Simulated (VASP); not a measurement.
# Fe (Im-3m) in VASP: further runs, part 2 of 2

VASP 6.6.1. Earlier steps stand in the parts before.

**4. Single point, r2SCAN (volume scaled by 1.08)**

POSCAR reads:

```
Fe
1.0
   -1.4004865520      1.4004865520      1.4004865520
    1.4004865520     -1.4004865520      1.4004865520
    1.4004865520      1.4004865520     -1.4004865520
Fe
1
Direct
    0.0000000000      0.0000000000      0.0000000000
```

INCAR.step1 reads:

```
ALGO     = Normal         # electronic algorithm
EDIFF    = 1E-5           # SCF threshold, eV
ENCUT    = 660            # plane-wave cutoff, eV
GGA      = PE             # functional
GGA_COMPAT= False        
ISMEAR   = -1             # smearing method
LASPH    = True           # aspherical terms in the spheres
LCHARG   = False          # write CHGCAR
LREAL    = False          # projectors in reciprocal space
LWAVE    = True           # write WAVECAR
NBANDS   = 10             # bands
NELM     = 120            # most SCF steps
PREC     = Accurate       # precision mode
SIGMA    = 0.1            # smearing width, eV
```

INCAR.step2 reads:

```
ALGO     = Normal         # electronic algorithm
EDIFF    = 1E-6           # SCF threshold, eV
ENCUT    = 660            # plane-wave cutoff, eV
GGA_COMPAT= False        
ISIF     = 2              # what is computed and relaxed
ISMEAR   = -1             # smearing method
ISTART   = 1            
LASPH    = True           # aspherical terms in the spheres
LCHARG   = False          # write CHGCAR
LMIXTAU  = True         
LREAL    = False          # projectors in reciprocal space
LWAVE    = False          # write WAVECAR
METAGGA  = R2SCAN         # meta-GGA
NBANDS   = 10             # bands
NELM     = 120            # most SCF steps
PREC     = Accurate       # precision mode
SIGMA    = 0.1            # smearing width, eV
```

KPOINTS reads:

```
k-points
0
Gamma
  26 26 26
```

Run with:

```bash
$ cat potpaw_PBE.64/Fe/POTCAR > POTCAR
$ cp INCAR.step1 INCAR
$ mpirun -np 1 vasp_std > vasp.out
$ cp INCAR.step2 INCAR
$ mpirun -np 1 vasp_std > vasp.out
```

Run time: 3.1 min. Hardware: 1 thread of Intel Xeon 6975P-C, shared host; peak memory 0.2 GiB.

It converged, with:

```yaml
Free_energy: -13.2976 eV
Pressure: -18.4 GPa
Band_gap_on_the_k_mesh: zero (band 4 reaches 7.00 eV, above the bottom of band 5 at 5.07 eV)
```

Levels at points of the mesh, in eV from the Fermi level:
```csv
k point,band 1,band 2,band 3,band 4,band 5,band 6,band 7,band 8,band 9
"(0.00, 0.00, 0.00)",-9.12,-1.81,-1.81,-1.81,0.02,0.02,26.37,26.37,26.37
"(0.50, 0.00, 0.00)",-4.86,-3.07,-0.05,0.25,0.36,1.20,8.40,19.48,22.05
"(0.50, 0.50, 0.50)",-4.51,-4.51,0.90,0.90,0.90,10.70,10.70,10.70,16.70
```

Caveat: the cell differs from its parent crystal (volume scaled by 1.08); the PAW data sets were made with another functional, which shifts forces and pressure a little; the run has no spin polarisation.

**5. Single point, r2SCAN (volume scaled by 1.12)**

POSCAR reads:

```
Fe
1.0
   -1.4175673397      1.4175673397      1.4175673397
    1.4175673397     -1.4175673397      1.4175673397
    1.4175673397      1.4175673397     -1.4175673397
Fe
1
Direct
    0.0000000000      0.0000000000      0.0000000000
```

INCAR.step1 reads:

```
SYSTEM = Fe
ALGO     = Normal         ! electronic algorithm
EDIFF    = 1E-5           ! SCF threshold, eV
ENCUT    = 660            ! plane-wave cutoff, eV
GGA      = PE             ! functional
GGA_COMPAT= .FALSE.      
ISMEAR   = -1             ! smearing method
LASPH    = .TRUE.         ! aspherical terms in the spheres
LCHARG   = .FALSE.        ! write CHGCAR
LREAL    = .FALSE.        ! projectors in reciprocal space
LWAVE    = .TRUE.         ! write WAVECAR
NBANDS   = 10             ! bands
NELM     = 120            ! most SCF steps
PREC     = Accurate       ! precision mode
SIGMA    = 0.1            ! smearing width, eV
```

INCAR.step2 reads:

```
SYSTEM = Fe
ALGO     = Normal         ! electronic algorithm
EDIFF    = 1E-6           ! SCF threshold, eV
ENCUT    = 660            ! plane-wave cutoff, eV
GGA_COMPAT= .FALSE.      
ISIF     = 2              ! what is computed and relaxed
ISMEAR   = -1             ! smearing method
ISTART   = 1            
LASPH    = .TRUE.         ! aspherical terms in the spheres
LCHARG   = .FALSE.        ! write CHGCAR
LMIXTAU  = .TRUE.       
LREAL    = .FALSE.        ! projectors in reciprocal space
LWAVE    = .FALSE.        ! write WAVECAR
METAGGA  = R2SCAN         ! meta-GGA
NBANDS   = 10             ! bands
NELM     = 120            ! most SCF steps
PREC     = Accurate       ! precision mode
SIGMA    = 0.1            ! smearing width, eV
```

KPOINTS reads:

```
k-points
0
G
  26 26 26
  0 0 0
```

Run with:

```bash
$ cat potpaw_PBE.64/Fe/POTCAR > POTCAR
$ cp INCAR.step1 INCAR
$ mpirun -np 1 vasp_std > vasp.out
$ cp INCAR.step2 INCAR
$ mpirun -np 1 vasp_std > vasp.out
```

It took 3.5 min on 1 thread of Intel Xeon 6975P-C, shared host; peak memory 0.22 GiB.

Results (log left out):

| Quantity | Value |
| --- | --- |
| Free energy | -13.2420 eV |
| Pressure | -25.2 GPa |
| Band gap on the k mesh | zero (band 4 reaches 6.57 eV, above the bottom of band 5 at 4.73 eV) |

Levels at points of the mesh, in eV from the Fermi level:
```csv
k point,band 1,band 2,band 3,band 4,band 5,band 6,band 7,band 8,band 9
"(0.00, 0.00, 0.00)",-8.90,-1.72,-1.72,-1.72,0.02,0.02,26.00,26.00,26.00
"(0.50, 0.00, 0.00)",-4.65,-2.92,-0.05,0.24,0.36,1.13,8.06,19.16,21.44
"(0.50, 0.50, 0.50)",-4.27,-4.27,0.84,0.84,0.84,10.42,10.42,10.42,16.30
```

Caveat: the cell differs from its parent crystal (volume scaled by 1.12); the PAW data sets were made with another functional, which shifts forces and pressure a little; the run has no spin polarisation. Spin polarisation is off, so any magnetic state and its effect on volume and gap are missing.

**6. Relaxation of cell and atoms, r2SCAN**

This run uses another cell than the first one, of 11.78 Å³/atom, 1.158 times its volume.

POSCAR reads:

```
Fe
1.0
   -1.4332500000      1.4332500000      1.4332500000
    1.4332500000     -1.4332500000      1.4332500000
    1.4332500000      1.4332500000     -1.4332500000
Fe
1
Direct
    0.0000000000      0.0000000000      0.0000000000
```

INCAR.step1 reads:

```
  ALGO = Normal
  EDIFF = 1E-5
  EDIFFG = -0.005
  ENCUT = 660
  GGA = PE
  GGA_COMPAT = F
  IBRION = 2
  ISIF = 3
  ISMEAR = -1
  LASPH = T
  LCHARG = F
  LREAL = F
  LWAVE = T
  NELM = 120
  NELMIN = 4
  NSW = 100
  PREC = Accurate
  SIGMA = 0.1
```

INCAR.step2 reads:

```
  ALGO = Normal
  EDIFF = 1E-7
  EDIFFG = -0.01
  ENCUT = 660
  GGA_COMPAT = F
  IBRION = 2
  ISIF = 3
  ISMEAR = -1
  ISTART = 1
  LASPH = T
  LCHARG = F
  LMIXTAU = T
  LREAL = F
  LWAVE = F
  METAGGA = R2SCAN
  NELM = 120
  NELMIN = 4
  NSW = 80
  PREC = Accurate
  SIGMA = 0.1
```

KPOINTS reads:

```
k-points
0
Gamma
  15 15 15
```

Potentials or basis: VASP PAW PBE potentials, release 64 (Fe).

Run with:

```bash
$ cat potpaw_PBE.64/Fe/POTCAR > POTCAR
$ cp INCAR.step1 INCAR
$ mpirun -np 1 vasp_std > vasp.out
$ cp INCAR.step2 INCAR
$ mpirun -np 1 vasp_std > vasp.out
```

Run time: 6.1 min. Hardware: 1 thread of Intel Xeon 6975P-C, shared host; peak memory 0.16 GiB.

Results (log left out):

* Free energy: -13.3474 eV
* Relaxed volume: 10.19 Å³/atom
* Relaxed cell: a = 2.366 Å, b = 2.366 Å, c = 2.366 Å, α = 109.47°, β = 109.47°, γ = 109.47°
* Space group after relaxing (to 0.05 Å): Im-3m (No. 229)
* Energy gained by relaxing: 171.4 meV/atom
* Ionic steps: 7
* Pressure after relaxing: 0.0 GPa
* Band gap on the k mesh: zero (band 4 reaches 7.87 eV, above the bottom of band 5 at 5.87 eV)

Step by step:
```tsv
step	energy change (eV)	largest force (eV/Å)	pressure (GPa)	volume (Å³)
1	0.0000	0.0000	-30.31	11.78
2	0.2566	0.0000	90.63	8.37
3	-0.1709	0.0000	-2.08	10.27
4	-0.1714	0.0000	-0.53	10.21
5	-0.1714	0.0000	0.32	10.18
6	-0.1714	0.0000	-0.43	10.21
7	-0.1714	0.0000	0.05	10.19
```

Final structure:
```cif
data_structure
_symmetry_space_group_name_H-M 'P 1'
_symmetry_Int_Tables_number 1
_cell_length_a 2.3658
_cell_length_b 2.3658
_cell_length_c 2.3658
_cell_angle_alpha 109.471
_cell_angle_beta 109.471
_cell_angle_gamma 109.471
_cell_volume 10.19
loop_
_atom_site_label
_atom_site_type_symbol
_atom_site_fract_x
_atom_site_fract_y
_atom_site_fract_z
_atom_site_occupancy
Fe1 Fe 0.00000 0.00000 0.00000 1
```

Levels at points of the mesh, in eV from the Fermi level:
```tsv
k point	band 1	band 2	band 3	band 4	band 5	band 6	band 7	band 8
(0.00, 0.00, 0.00)	-9.59	-2.01	-2.01	-2.01	0.00	0.00	27.15	27.15
```

Caveat: the PAW data sets were made with another functional, which shifts forces and pressure a little; the volume moved by -13 % from the deposited cell, more than functionals usually miss; the run has no spin polarisation. Spin polarisation is off, so any magnetic state and its effect on volume and gap are missing.

**7. Overview**

```tsv
task	cell	k mesh	gap on the mesh (eV)	pressure (GPa)
single point	a = 2.364 Å, angles 109.5°, 1 atom	26 × 26 × 26	none	0.6
single point	a = 2.395 Å, angles 109.5°, 1 atom	26 × 26 × 26	none	-10.0
single point	a = 2.426 Å, angles 109.5°, 1 atom	26 × 26 × 26	none	-18.4
single point	a = 2.455 Å, angles 109.5°, 1 atom	26 × 26 × 26	none	-25.2
relaxation of cell and atoms	relaxed from a = 2.482 Å, angles 109.5°, 1 atom	15 × 15 × 15	none	0.0
```

Alike in all rows: level r2SCAN; potentials or basis VASP PAW PBE potentials, release 64 (Fe); no spin polarisation; cutoff (eV) 660; smearing fermi-dirac 0.1 eV.

Caveats: the PAW data sets were made with another functional, which shifts forces and pressure a little; the run has no spin polarisation; the volume moved by -13 % from the deposited cell, more than functionals usually miss (some runs).

Total energies depend on the potentials used, so only differences within one code and one set of settings carry meaning.
